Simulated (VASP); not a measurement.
Input of a VASP 6.6.1 run:

The input POSCAR:

```
MgO
1.0
    3.3539815726      0.0000000000      0.0000000000
   -1.6769907863      2.9046332457      0.0000000000
    0.0000000000      0.0000000000      5.1350536003
Mg O
2 2
Direct
    0.3333333333      0.6666666667     -0.0091202471
    0.6666666667      0.3333333333      0.4908797529
    0.3333333333      0.6666666667      0.3841202471
    0.6666666667      0.3333333333      0.8841202471
```

Contents of INCAR.step1:

```
PREC = Accurate ; ENCUT = 520
EDIFF = 1E-5 ; ISMEAR = 0
SIGMA = 0.01 ; LREAL = F
LASPH = T ; NELM = 80
ALGO = Normal ; ISIF = 2
LWAVE = T ; NBANDS = 16
GGA = PE
```

INCAR.step2

```
PREC = Accurate ; ENCUT = 520
EDIFF = 1E-6 ; ISMEAR = 0
SIGMA = 0.01 ; LREAL = F
LASPH = T ; NELM = 80
ALGO = Normal ; ISIF = 2
LWAVE = F ; LCHARG = T
GGA = PE ; LHFCALC = T
HFSCREEN = 0.2079 ; PRECFOCK = Normal
LELF = T ; LVHAR = T
NBANDS = 16 ; ISTART = 1
```

KPOINTS

```
regular mesh
0
Gamma
  6 6 4
```

Potentials or basis: VASP PAW PBE potentials, release 64 (Mg, O).

Launch:

```sh
$ cat potpaw_PBE.64/Mg/POTCAR potpaw_PBE.64/O/POTCAR > POTCAR
$ cp INCAR.step1 INCAR
$ mpirun -np 1 vasp_std > vasp.out
$ cp INCAR.step2 INCAR
$ mpirun -np 1 vasp_std > vasp.out
```

Task: Predict the pressure.

Result: -6.8 GPa.

Task: Estimate the largest force.

Result: 0.005 eV/Å.

Forces in eV/Å, atoms in the order of the input:
```
Mg   0.000  0.000  0.005
Mg   0.000  0.000  0.005
O    0.000  0.000 -0.005
O    0.000  0.000 -0.005
```

Caveat: the cell differs from its parent crystal (strain +2.0%); the cell stands under tension; the structure was generated, so it needn't be the stable form of MgO; the PAW data sets were made with another functional, which shifts forces and pressure a little.

Cost: the HSE06 single point behind this (4 atoms in its input) took 20 min of wall time on one MPI rank of Intel Xeon 6975P-C (Granite Rapids). The host was shared with other jobs, which can slow a run.
